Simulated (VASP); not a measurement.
# P (Fm-3m) in VASP: a series of runs

P is run at these levels: PBE; tasks: electric field gradients.

Program: VASP 6.6.1. These are calculated values, not measurements. Logs are shortened: lines on timing, memory, paths and dates and some standing lists are left out, and cuts for length are marked.

**1. The cell of the first run**

Symmetry: Fm-3m, No. 225, cubic system. Conventional cell: a = 3.797 Å, b = 3.797 Å, c = 3.797 Å, α = 90.00°, β = 90.00°, γ = 90.00°. P (site symmetry m-3m) has 12 P at 2.69 Å within 3.5 Å.

**2. Electric field gradients, PBE (volume scaled by 0.9405)**

INCAR reads:

```
PREC = Accurate
ENCUT = 520
EDIFF = 1E-8
ISMEAR = -1
SIGMA = 0.05
LREAL = F
LASPH = T
NELM = 60
ALGO = Normal
ISIF = 2
LWAVE = F
LCHARG = F
GGA = PE
LEFG = T
NBANDS = 8
```

KPOINTS reads:

```
regular mesh
0
Gamma
  20 20 20
```

POSCAR reads:

```
P
1.0
    0.0000000000      1.8986488380      1.8986488380
    1.8986488380      0.0000000000      1.8986488380
    1.8986488380      1.8986488380      0.0000000000
P
1
Direct
    0.0000000000      0.0000000000      0.0000000000
```

Potentials or basis: VASP PAW PBE potentials, release 64 (P).

On the command line:

```sh
> cat potpaw_PBE.64/P/POTCAR > POTCAR
> mpirun -np 1 vasp_std > vasp.out
```

OUTCAR:

```text
PREC = Accurate
   ENCUT = 520
   EDIFF = 1E-8
   ISMEAR = -1
   LREAL = F
   LASPH = T
   NELM = 60
   ISIF = 2
   GGA = PE

 ion  position               nearest neighbor table
   1  0.000  0.000  0.000-

  LATTYP: Found a face centered cubic cell.
 ALAT       =     3.7972976760

  Lattice vectors:

 A1 = (   0.0000000000,   1.8986488380,   1.8986488380)
 A2 = (   1.8986488380,   0.0000000000,   1.8986488380)
 A3 = (   1.8986488380,   1.8986488380,   0.0000000000)

Analysis of symmetry for initial positions (statically):
=====================================================================
 Subroutine PRICEL returns:
 Original cell was already a primitive cell.

 Routine SETGRP: Setting up the symmetry group for a
 face centered cubic supercell.

 Subroutine GETGRP returns: Found 48 space group operations
 (whereof 48 operations were pure point group operations)
 out of a pool of 48 trial point group operations.

The static configuration has the point symmetry O_h .

Analysis of symmetry for dynamics (positions and initial velocities):
=====================================================================
 Subroutine PRICEL returns:
 Original cell was already a primitive cell.

 Routine SETGRP: Setting up the symmetry group for a
 face centered cubic supercell.

 Subroutine GETGRP returns: Found 48 space group operations
 (whereof 48 operations were pure point group operations)
 out of a pool of 48 trial point group operations.

The dynamic configuration has the point symmetry O_h .

 Subroutine INISYM returns: Found 48 space group operations
 (whereof 48 operations are pure point group operations),
 and found     1 'primitive' translations

----------------------------------------------------------------------------------------

                                     Primitive cell

  volume of cell :      13.6888

  direct lattice vectors                    reciprocal lattice vectors
     0.000000000  1.898648838  1.898648838    -0.263345169  0.263345169  0.263345169
     1.898648838  0.000000000  1.898648838     0.263345169 -0.263345169  0.263345169
     1.898648838  1.898648838  0.000000000     0.263345169  0.263345169 -0.263345169

  length of vectors
     2.685094937  2.685094937  2.685094937     0.456127213  0.456127213  0.456127213

  position of ions in fractional coordinates (direct lattice)
     0.000000000  0.000000000  0.000000000

  ion indices of the primitive-cell ions
   primitive index   ion index
                 1           1

----------------------------------------------------------------------------------------

 KPOINTS: regular mesh

Automatic generation of k-mesh.
 Grid dimensions read from file:
 generate k-points for:   20   20   20

 Generating k-lattice:

  Cartesian coordinates                     Fractional coordinates (reciprocal lattice)
    -0.013167258  0.013167258  0.013167258     0.050000000  0.000000000  0.000000000
     0.013167258 -0.013167258  0.013167258     0.000000000  0.050000000  0.000000000
     0.013167258  0.013167258 -0.013167258     0.000000000  0.000000000  0.050000000

  Length of vectors
     0.022806361  0.022806361  0.022806361

  Shift w.r.t. Gamma in fractional coordinates (k-lattice)
     0.000000000  0.000000000  0.000000000

 Subroutine IBZKPT returns following result:
 ===========================================

 Found    256 irreducible k-points:

 Following reciprocal coordinates:
            Coordinates               Weight
  0.000000  0.000000  0.000000      1.000000
  0.050000  0.000000  0.000000      8.000000
  0.100000  0.000000  0.000000      8.000000
  0.150000  0.000000  0.000000      8.000000
  0.200000  0.000000  0.000000      8.000000
  0.250000  0.000000  0.000000      8.000000
[... 16 lines left out ...]
 -0.400000  0.050000  0.000000     24.000000
 -0.350000  0.050000  0.000000     24.000000
 [... further k-points ...]
   k-points           NKPTS =    256   k-points in BZ     NKDIM =    256   number of bands    NBANDS=      8
   number of dos      NEDOS =    301   number of ions     NIONS =      1
   total plane-waves  NPLWV =   8000
   dimension x,y,z NGX =    20 NGY =   20 NGZ =   20
   dimension x,y,z NGXF=    40 NGYF=   40 NGZF=   40
   ions per type =               1
   NGX,Y,Z   is equivalent  to a cutoff of  12.38, 12.38, 12.38 a.u.
   NGXF,Y,Z  is equivalent  to a cutoff of  24.77, 24.77, 24.77 a.u.
 SYSTEM =  unknown system
   PREC   = accura    normal or accurate (medium, high low for compatibility)
   ISTART =      0    job   : 0-new  1-cont  2-samecut
   ICHARG =      2    charge: 1-file 2-atom 10-const
   ISPIN  =      1    spin polarized calculation?
   LNONCOLLINEAR =      F non collinear calculations
   LSORBIT =      F    spin-orbit coupling
   LASPH  =      T    aspherical Exc in radial PAW
   ENCUT  =  520.0 eV  38.22 Ry    6.18 a.u.   4.99  4.99  4.99*2*pi/ulx,y,z
   NELM   =     60;   NELMIN=  2; NELMDL= -5     # of ELM steps
   EDIFF  = 0.1E-07   stopping-criterion for ELM
   LREAL  =      F    real-space projection
   EDIFFG = 0.1E-06   stopping-criterion for IOM
   NSW    =      0    number of steps for IOM
   IBRION =     -1    ionic relax: 0-MD 1-quasi-New 2-CG
   NFREE  =      0    steps in history (QN), initial steepest desc. (CG)
   ISIF   =      2    stress and relaxation
   ISYM   =      2    0-nonsym 1-usesym 2-fastsym
   POTIM  = 0.5000    time-step for ionic-motion
   TEBEG  =    0.0;   TEEND  =   0.0 temperature during run
   PSTRESS=    0.0 pullay stress
   NELECT =       5.0000    total number of electrons
   NUPDOWN=      -1.0000    fix difference up-down
   EMIN   =  10.00;   EMAX   =-10.00  energy-range for DOS
   EFERMI =   0.00;   METHOD = LEGACY
   ISMEAR =    -1;   SIGMA  =   0.05  broadening in eV -4-tet -1-fermi 0-gaus
   EFERMI_NEDOS =   21; number of points for ismear=-14 and -15
   IALGO  =     38    algorithm
   IMIX   =      4    mixing-type and parameters
     AMIX     =   0.40;   BMIX     =  1.00
     AMIX_MAG =   1.60;   BMIX_MAG =  1.00
  volume/ion in A,a.u.               =      13.69        92.38
  Fermi-wavevector in a.u.,A,eV,Ry     =   1.170245  2.211443 18.632821  1.369474
  Thomas-Fermi vector in A             =   2.306706
   LORBIT       =      0    0 simple, 1 ext, 2 COOP (PROOUT), +10 PAW based schemes
   GGA     = PE    functional components
[... 5 lines left out ...]
 non-spin polarized calculation
  energy-cutoff  :      520.00
  volume of cell :       13.69
 maximum number of plane-waves:       380
   NGX =  9   NGY =  9   NGZ =  9

 number of electron       5.0000000 magnetization

 Free energy of the ion-electron system (eV)
  ---------------------------------------------------
  ext. energy  EPLUGINS =         0.00000000
  ---------------------------------------------------
  free energy    TOTEN  =        -4.50434703 eV

  energy without entropy =       -4.49995390  energy(sigma->0) =       -4.50215047

 E-fermi :  10.7099     XC(G=0): -11.7527

 val. band max:       10.6879510795   @ k =   0.3500   0.2500   0.0500
 cond. band min:      10.7248758418   @ k =  -0.4500   0.3500   0.1000
 fundamental gap:      0.0369247623
 Fermi energy:        10.7098578506

 k-point     1 :       0.0000    0.0000    0.0000
  band No.  band energies     occupation
      1      -6.3086      2.00000
      2      18.0335      0.00000
      3      18.0335      0.00000
      4      18.0335      0.00000
      5      22.2305      0.00000
      6      22.2305      0.00000
      7      22.2305      0.00000
      8      28.7600      0.00000

 k-point     2 :       0.0500    0.0000    0.0000
  band No.  band energies     occupation
      1      -6.2353      2.00000
      2      17.3371      0.00000
      3      17.9037      0.00000
      4      17.9037      0.00000
      5      22.3578      0.00000
      6      22.4378      0.00000
      7      22.4378      0.00000
      8      28.5031      0.00000

 k-point     3 :       0.1000    0.0000    0.0000
  band No.  band energies     occupation
      1      -6.0157      2.00000
      2      15.7382      0.00000
      3      17.5869      0.00000
      4      17.5869      0.00000
      5      22.4683      0.00000
      6      22.9508      0.00000
      7      22.9508      0.00000
      8      27.8523      0.00000
[... 210 lines left out ...]
 k-point    23 :      -0.4000    0.0500    0.0000
  band No.  band energies     occupation
      1      -1.3319      2.00000
      2       3.9120      2.00000
      3      15.1056      0.00000
      4      16.0386      0.00000
      5      21.4575      0.00000
      6      21.5449      0.00000
      7      22.2707      0.00000
      8      28.0775      0.00000

 k-point    24 :      -0.3500    0.0500    0.0000
  band No.  band energies     occupation
      1      -2.3859      2.00000
      2       5.5301      2.00000
      3      15.0932      0.00000
      4      16.3056      0.00000
      5      21.7847      0.00000
      6      21.9811      0.00000
      7      22.2960      0.00000
      8      28.5176      0.00000

 [... further k-points ...]

------------------------ aborting loop because EDIFF is reached ----------------------------------------

  FORCE on cell =-STRESS in cart. coord.  units (eV):
  Direction    XX          YY          ZZ          XY          YZ          ZX
  --------------------------------------------------------------------------------------
  -------------------------------------------------------------------------------------
  Total        0.5109064      0.5109064      0.5109064     -0.0000000     -0.0000000      0.0000000
  in kB       59.7981808     59.7981808     59.7981808     -0.0000000     -0.0000000      0.0000000
  external PRESSURE =      59.7981808 kB  Pullay stress =       0.0000000 kB

 VOLUME and BASIS-vectors are now :
 -----------------------------------------------------------------------------
  energy-cutoff  :      520.00
  volume of cell :       13.69
      direct lattice vectors                 reciprocal lattice vectors
     0.000000000  1.898648838  1.898648838    -0.263345169  0.263345169  0.263345169
     1.898648838  0.000000000  1.898648838     0.263345169 -0.263345169  0.263345169
     1.898648838  1.898648838  0.000000000     0.263345169  0.263345169 -0.263345169

 POSITION                                       TOTAL-FORCE (eV/Angst)
 -----------------------------------------------------------------------------------
      0.00000      0.00000      0.00000        -0.000000      0.000000     -0.000000
 -----------------------------------------------------------------------------------
    total drift:                                0.000000      0.000000     -0.000000

  FREE ENERGIE OF THE ION-ELECTRON SYSTEM (eV)
  ---------------------------------------------------
  free  energy   TOTEN  =        -4.5043470348 eV

  energy  without entropy=       -4.4999538974  energy(sigma->0) =       -4.50215047

 Electric field gradients (V/A^2)
---------------------------------------------------------------------
 ion       V_xx      V_yy      V_zz      V_xy      V_xz      V_yz
---------------------------------------------------------------------
   1      -0.000    -0.000    -0.000    -0.000    -0.000    -0.000
---------------------------------------------------------------------

 Electric field gradients after diagonalization (V/A^2)
 (convention: |V_zz| > |V_xx| > |V_yy|)
----------------------------------------------------------------------
 ion       V_xx      V_yy      V_zz     asymmetry (V_yy - V_xx)/ V_zz
----------------------------------------------------------------------
   1       0.000     0.000    -0.000       0.000
----------------------------------------------------------------------

           NMR quadrupolar parameters

 Cq : quadrupolar parameter    Cq=e*Q*V_zz/h
 eta: asymmetry parameters     (V_yy - V_xx)/ V_zz
 Q  : nuclear electric quadrupole moment in mb (millibarn)
----------------------------------------------------------------------
 ion       Cq(MHz)       eta       Q (mb)
----------------------------------------------------------------------
   1      -0.000       0.000       1.000
----------------------------------------------------------------------
```

Run time: 13 s. Hardware: 1 thread of Intel Xeon Platinum 8375C at 2.90GHz (Ice Lake), shared host; peak memory 0.13 GiB.

What came out:

```
Free energy : -4.5043 eV
Pressure    : 6.0 GPa
```

Caveat: without QUAD_EFG the Cq values of the log hold for a quadrupole moment of 1 mb, not for the nuclei.

[end of part 1 of 2]
